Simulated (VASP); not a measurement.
# LiNbO3 (P1) in VASP: single point with PBE

Aim: the single point of LiNbO3 with PBE.

Program: VASP 6.6.1. These are calculated values, not measurements. Logs are shortened: lines on timing, memory, paths and dates and some standing lists are left out, and cuts for length are marked.

### Step 1. The cell of the first run

The typed cell holds 10 atoms: a = 5.550 Å, b = 5.550 Å, c = 5.550 Å, α = 55.75°, β = 55.75°, γ = 55.75°.

### Step 2. Single point, PBE (atom 1 (Li) moved +0.100 Å towards its neighbour atom 8 (O) at 2.084 Å)

The input, INCAR:

```
PREC = Accurate
ENCUT = 520
EDIFF = 1E-7
ISMEAR = 0
SIGMA = 0.05
LREAL = False
LASPH = True
NELM = 60
ALGO = Normal
ISIF = 2
LWAVE = False
LCHARG = False
GGA = PE
NBANDS = 45
```

The input, KPOINTS:

```
regular mesh
0
Gamma
  6 6 6
```

The input, POSCAR:

```
LiNbO3
1.0
    2.5948427099      1.4981331371      4.6721811297
   -2.5948427099      1.4981331371      4.6721811297
    0.0000000000     -2.9962662741      4.6721811297
Li Nb O
2 2 6
Direct
    0.2787224385      0.2612966773      0.2974162881
    0.7816289705      0.7816289705      0.7816289705
    0.0004207091      0.0004207091      0.0004207091
    0.5004207091      0.5004207091      0.5004207091
    0.1105883052      0.3579662670      0.7210657481
    0.7210657481      0.1105883052      0.3579662670
    0.3579662670      0.7210657481      0.1105883052
    0.2210657481      0.8579662670      0.6105883052
    0.8579662670      0.6105883052      0.2210657481
    0.6105883052      0.2210657481      0.8579662670
```

Potentials or basis: VASP PAW PBE potentials, release 64 (Li_sv, Nb_sv, O).

Launch:

```bash
cat potpaw_PBE.64/Li_sv/POTCAR potpaw_PBE.64/Nb_sv/POTCAR potpaw_PBE.64/O/POTCAR > POTCAR
mpirun -np 1 vasp_std > vasp.out
```

OUTCAR:

```text
PREC = Accurate
   ENCUT = 520
   EDIFF = 1E-7
   ISMEAR = 0
   LREAL = False
   LASPH = True
   NELM = 60
   ISIF = 2
   GGA = PE

 ion  position               nearest neighbor table
   1  0.279  0.261  0.297-   8 1.98   9 2.12  10 2.12   5 2.25   6 2.27
   2  0.782  0.782  0.782-   6 2.08   5 2.08   7 2.08   9 2.27  10 2.27   8 2.27
   3  0.000  0.000  0.000-   6 1.88   7 1.88   5 1.88   8 2.16  10 2.16   9 2.16
   4  0.500  0.500  0.500-  10 1.88   8 1.88   9 1.88   7 2.16   6 2.16   5 2.16
   5  0.111  0.358  0.721-   3 1.88   2 2.08   4 2.16   1 2.25
   6  0.721  0.111  0.358-   3 1.88   2 2.08   4 2.16   1 2.27
   7  0.358  0.721  0.111-   3 1.88   2 2.08   4 2.16
   8  0.221  0.858  0.611-   4 1.88   1 1.98   3 2.16   2 2.27
   9  0.858  0.611  0.221-   4 1.88   1 2.12   3 2.16   2 2.27
  10  0.611  0.221  0.858-   4 1.88   1 2.12   3 2.16   2 2.27

  LATTYP: Found a trigonal (rhomboedric) cell.
 ALAT       =     5.5503953097
 COS(alpha) =     0.5628764146

  Lattice vectors:

 A1 = (   2.5948427099,   1.4981331371,   4.6721811297)
 A2 = (  -2.5948427099,   1.4981331371,   4.6721811297)
 A3 = (   0.0000000000,  -2.9962662741,   4.6721811297)

Analysis of symmetry for initial positions (statically):
=====================================================================
 Subroutine PRICEL returns:
 Original cell was already a primitive cell.

 Routine SETGRP: Setting up the symmetry group for a
 trigonal (rhombohedral) supercell.

 Subroutine GETGRP returns: Found  1 space group operations
 (whereof  1 operations were pure point group operations)
 out of a pool of 12 trial point group operations.

The static configuration has the point symmetry C_1 .

Analysis of symmetry for dynamics (positions and initial velocities):
=====================================================================
 Subroutine PRICEL returns:
 Original cell was already a primitive cell.

 Routine SETGRP: Setting up the symmetry group for a
 trigonal (rhombohedral) supercell.

 Subroutine GETGRP returns: Found  1 space group operations
 (whereof  1 operations were pure point group operations)
 out of a pool of 12 trial point group operations.

The dynamic configuration has the point symmetry C_1 .

 Subroutine INISYM returns: Found  1 space group operations
 (whereof  1 operations are pure point group operations),
 and found     1 'primitive' translations

----------------------------------------------------------------------------------------

                                     Primitive cell

  volume of cell :     108.9764

  direct lattice vectors                    reciprocal lattice vectors
     2.594842710  1.498133137  4.672181130     0.192689907  0.111249570  0.071344266
    -2.594842710  1.498133137  4.672181130    -0.192689907  0.111249570  0.071344266
     0.000000000 -2.996266274  4.672181130     0.000000000 -0.222499139  0.071344266

  length of vectors
     5.550395310  5.550395310  5.550395310     0.233657594  0.233657594  0.233657594

  position of ions in fractional coordinates (direct lattice)
     0.278722438  0.261296677  0.297416288
     0.781628971  0.781628971  0.781628971
     0.000420709  0.000420709  0.000420709
     0.500420709  0.500420709  0.500420709
     0.110588305  0.357966267  0.721065748
     0.721065748  0.110588305  0.357966267
     0.357966267  0.721065748  0.110588305
     0.221065748  0.857966267  0.610588305
     0.857966267  0.610588305  0.221065748
     0.610588305  0.221065748  0.857966267

  ion indices of the primitive-cell ions
   primitive index   ion index
                 1           1
                 2           2
                 3           3
                 4           4
                 5           5
                 6           6
                 7           7
                 8           8
                 9           9
                10          10

----------------------------------------------------------------------------------------

 KPOINTS: regular mesh

Automatic generation of k-mesh.
 Grid dimensions read from file:
 generate k-points for:    6    6    6

 Generating k-lattice:

  Cartesian coordinates                     Fractional coordinates (reciprocal lattice)
     0.032114984  0.018541595  0.011890711     0.166666667 -0.000000000 -0.000000000
    -0.032114984  0.018541595  0.011890711    -0.000000000  0.166666667 -0.000000000
     0.000000000 -0.037083190  0.011890711    -0.000000000 -0.000000000  0.166666667

  Length of vectors
     0.038942932  0.038942932  0.038942932

  Shift w.r.t. Gamma in fractional coordinates (k-lattice)
     0.000000000  0.000000000  0.000000000

 Subroutine IBZKPT returns following result:
 ===========================================

 Found    112 irreducible k-points:

 Following reciprocal coordinates:
            Coordinates               Weight
  0.000000  0.000000  0.000000      1.000000
  0.166667 -0.000000 -0.000000      2.000000
 -0.000000  0.166667 -0.000000      2.000000
  0.000000  0.000000  0.166667      2.000000
  0.333333 -0.000000 -0.000000      2.000000
 -0.000000  0.333333 -0.000000      2.000000
[... 16 lines left out ...]
 -0.166667  0.500000  0.000000      2.000000
  0.166667  0.000000  0.500000      2.000000
 [... further k-points ...]
   k-points           NKPTS =    112   k-points in BZ     NKDIM =    112   number of bands    NBANDS=     45
   number of dos      NEDOS =    301   number of ions     NIONS =     10
   total plane-waves  NPLWV =  74088
   dimension x,y,z NGX =    42 NGY =   42 NGZ =   42
   dimension x,y,z NGXF=    84 NGYF=   84 NGZF=   84
   ions per type =               2   2   6
   NGX,Y,Z   is equivalent  to a cutoff of  12.58, 12.58, 12.58 a.u.
   NGXF,Y,Z  is equivalent  to a cutoff of  25.16, 25.16, 25.16 a.u.
 SYSTEM =  unknown system
   PREC   = accura    normal or accurate (medium, high low for compatibility)
   ISTART =      0    job   : 0-new  1-cont  2-samecut
   ICHARG =      2    charge: 1-file 2-atom 10-const
   ISPIN  =      1    spin polarized calculation?
   LNONCOLLINEAR =      F non collinear calculations
   LSORBIT =      F    spin-orbit coupling
   LASPH  =      T    aspherical Exc in radial PAW
   ENCUT  =  520.0 eV  38.22 Ry    6.18 a.u.  10.32 10.32 10.32*2*pi/ulx,y,z
   NELM   =     60;   NELMIN=  2; NELMDL= -5     # of ELM steps
   EDIFF  = 0.1E-06   stopping-criterion for ELM
   LREAL  =      F    real-space projection
   EDIFFG = 0.1E-05   stopping-criterion for IOM
   NSW    =      0    number of steps for IOM
   IBRION =     -1    ionic relax: 0-MD 1-quasi-New 2-CG
   NFREE  =      0    steps in history (QN), initial steepest desc. (CG)
   ISIF   =      2    stress and relaxation
   ISYM   =      2    0-nonsym 1-usesym 2-fastsym
   POTIM  = 0.5000    time-step for ionic-motion
   TEBEG  =    0.0;   TEEND  =   0.0 temperature during run
   PSTRESS=    0.0 pullay stress
   NELECT =      68.0000    total number of electrons
   NUPDOWN=      -1.0000    fix difference up-down
   EMIN   =  10.00;   EMAX   =-10.00  energy-range for DOS
   EFERMI =   0.00;   METHOD = LEGACY
   ISMEAR =     0;   SIGMA  =   0.05  broadening in eV -4-tet -1-fermi 0-gaus
   EFERMI_NEDOS =   21; number of points for ismear=-14 and -15
   IALGO  =     38    algorithm
   IMIX   =      4    mixing-type and parameters
     AMIX     =   0.40;   BMIX     =  1.00
     AMIX_MAG =   1.60;   BMIX_MAG =  1.00
  volume/ion in A,a.u.               =      10.90        73.54
  Fermi-wavevector in a.u.,A,eV,Ry     =   1.398944  2.643621 26.627206  1.957044
  Thomas-Fermi vector in A             =   2.522052
   LORBIT       =      0    0 simple, 1 ext, 2 COOP (PROOUT), +10 PAW based schemes
   GGA     = PE    functional components
   LHFCALC =     F    Hartree Fock is set to
   AEXX    =    0.0000 exact exchange contribution
   IVDW    =     0    specifies the selected vdW correction
   LEPSILON=     F    determine dielectric tensor
   LRPA    =     F    only Hartree local field effects (RPA)
 non-spin polarized calculation
 Gauss-broadening in eV      SIGMA  =   0.05
  energy-cutoff  :      520.00
  volume of cell :      108.98
 maximum number of plane-waves:      2964
 NGX is ok and might be reduce to    42

 number of electron      67.9999999 magnetization

 Free energy of the ion-electron system (eV)
  ---------------------------------------------------
  ext. energy  EPLUGINS =         0.00000000
  ---------------------------------------------------
  free energy    TOTEN  =       -80.02825192 eV

  energy without entropy =      -80.02825192  energy(sigma->0) =      -80.02825192

 E-fermi :   3.6632     XC(G=0): -10.6669

 val. band max:        3.3332764187   @ k =   0.1667   0.1667   0.1667
 cond. band min:       6.8745428900   @ k =   0.5000  -0.0000  -0.3333
 fundamental gap:      3.5412664713
 Fermi energy:         3.6632268681

 k-point     1 :       0.0000    0.0000    0.0000
  band No.  band energies     occupation
      1     -50.9130      2.00000
      2     -50.8944      2.00000
      3     -39.3431      2.00000
      4     -39.3408      2.00000
      5     -27.1883      2.00000
      6     -27.1804      2.00000
[... 37 lines left out ...]
     44      13.0310      0.00000
     45      13.0443      0.00000

 k-point     2 :       0.1667   -0.0000   -0.0000
  band No.  band energies     occupation
      1     -50.9123      2.00000
      2     -50.8950      2.00000
      3     -39.3430      2.00000
      4     -39.3409      2.00000
      5     -27.1803      2.00000
      6     -27.1714      2.00000
[... 37 lines left out ...]
     44      12.9507      0.00000
     45      12.9780      0.00000

 k-point     3 :      -0.0000    0.1667   -0.0000
  band No.  band energies     occupation
      1     -50.9123      2.00000
      2     -50.8950      2.00000
      3     -39.3430      2.00000
      4     -39.3409      2.00000
      5     -27.1794      2.00000
      6     -27.1725      2.00000
[... 997 lines left out ...]
     44      12.6349      0.00000
     45      13.0646      0.00000

 k-point    24 :       0.1667    0.0000    0.5000
  band No.  band energies     occupation
      1     -50.9102      2.00000
      2     -50.8971      2.00000
      3     -39.3424      2.00000
      4     -39.3416      2.00000
      5     -27.1609      2.00000
      6     -27.1423      2.00000
[... 37 lines left out ...]
     44      12.6205      0.00000
     45      13.0461      0.00000

 [... further k-points ...]
[... 5 lines left out ...]
  --------------------------------------------------------------------------------------
  -------------------------------------------------------------------------------------
  Total       -0.2605636      0.0340430     -0.2436620      0.0202943      0.0944713     -0.1782769
  in kB       -3.8308218      0.5005025     -3.5823338      0.2983678      1.3889235     -2.6210379
  external PRESSURE =      -2.3042177 kB  Pullay stress =       0.0000000 kB

 VOLUME and BASIS-vectors are now :
 -----------------------------------------------------------------------------
  energy-cutoff  :      520.00
  volume of cell :      108.98
      direct lattice vectors                 reciprocal lattice vectors
     2.594842710  1.498133137  4.672181130     0.192689907  0.111249570  0.071344266
    -2.594842710  1.498133137  4.672181130    -0.192689907  0.111249570  0.071344266
     0.000000000 -2.996266274  4.672181130     0.000000000 -0.222499139  0.071344266

 POSITION                                       TOTAL-FORCE (eV/Angst)
 -----------------------------------------------------------------------------------
      0.04522     -0.08212      3.91265        -0.130147      0.250513      0.078933
      0.00000      0.00000     10.95574        -0.003672     -0.012392     -0.005110
      0.00000      0.00000      0.00590         0.102616     -0.139841      0.025334
      0.00000      0.00000      7.01417         0.121983      0.016719     -0.114601
     -0.64191     -1.45855      5.55812         0.017449      0.005230     -0.013862
      1.58409      0.17337      5.55812         0.000288     -0.019585      0.014020
     -0.94219      1.28518      5.55812        -0.066973      0.016188      0.052629
     -1.65266     -0.21295      7.89421        -0.032756     -0.061735      0.003221
      0.64191      1.53772      7.89421        -0.014601     -0.057950     -0.025421
      1.01075     -1.32477      7.89421         0.005813      0.002854     -0.015144
 -----------------------------------------------------------------------------------
    total drift:                               -0.000005      0.000062     -0.000149

  FREE ENERGIE OF THE ION-ELECTRON SYSTEM (eV)
  ---------------------------------------------------
  free  energy   TOTEN  =       -80.0282519164 eV

  energy  without entropy=      -80.0282519164  energy(sigma->0) =      -80.02825192
```

Run time: 9.2 min. Hardware: 1 thread of Intel Xeon 6975P-C (Granite Rapids), shared host; peak memory 0.55 GiB.

What came out:

```yaml
Free_energy: -80.0283 eV
Largest_force: 0.293 eV/Å
Band_gap_on_the_k_mesh: 3.54 eV (least direct gap 3.56 eV)
```

Forces on the atoms (eV/Å):
```
Li  -0.130  0.251  0.079
Li  -0.004 -0.012 -0.005
Nb   0.103 -0.140  0.025
Nb   0.122  0.017 -0.115
O    0.017  0.005 -0.014
O    0.000 -0.020  0.014
O   -0.067  0.016  0.053
O   -0.033 -0.062  0.003
O   -0.015 -0.058 -0.025
O    0.006  0.003 -0.015
```

Levels at points of the mesh, in eV from the valence-band top:
```csv
k point,band 31,band 32,band 33,band 34,band 35,band 36,band 37,band 38
"(0.00, 0.00, 0.00)",-0.68,-0.51,-0.02,-0.01,3.56,3.57,4.02,5.06
"(0.50, 0.00, 0.00)",-0.35,-0.29,-0.22,-0.20,3.81,3.82,4.62,4.64
"(0.00, 0.50, 0.00)",-0.31,-0.29,-0.25,-0.24,3.82,3.83,4.62,4.63
"(0.00, 0.00, 0.50)",-0.35,-0.28,-0.24,-0.19,3.81,3.83,4.62,4.63
"(0.50, 0.50, 0.00)",-0.69,-0.68,-0.50,-0.19,3.65,4.08,4.51,4.57
"(0.50, 0.00, 0.50)",-0.71,-0.66,-0.52,-0.22,3.64,4.08,4.52,4.57
"(0.00, 0.50, 0.50)",-0.71,-0.69,-0.50,-0.19,3.65,4.08,4.51,4.57
"(0.50, 0.50, 0.50)",-0.34,-0.33,-0.32,-0.28,4.54,4.54,4.73,4.74
```

Caveat: the cell differs from its parent crystal (atom 1 (Li) moved +0.100 Å towards its neighbour atom 8 (O) at 2.084 Å); the cutoff is under 1.25 times the usual one of these potentials, so pressure, stress and relaxed cells hold a basis-set (Pulay) error.
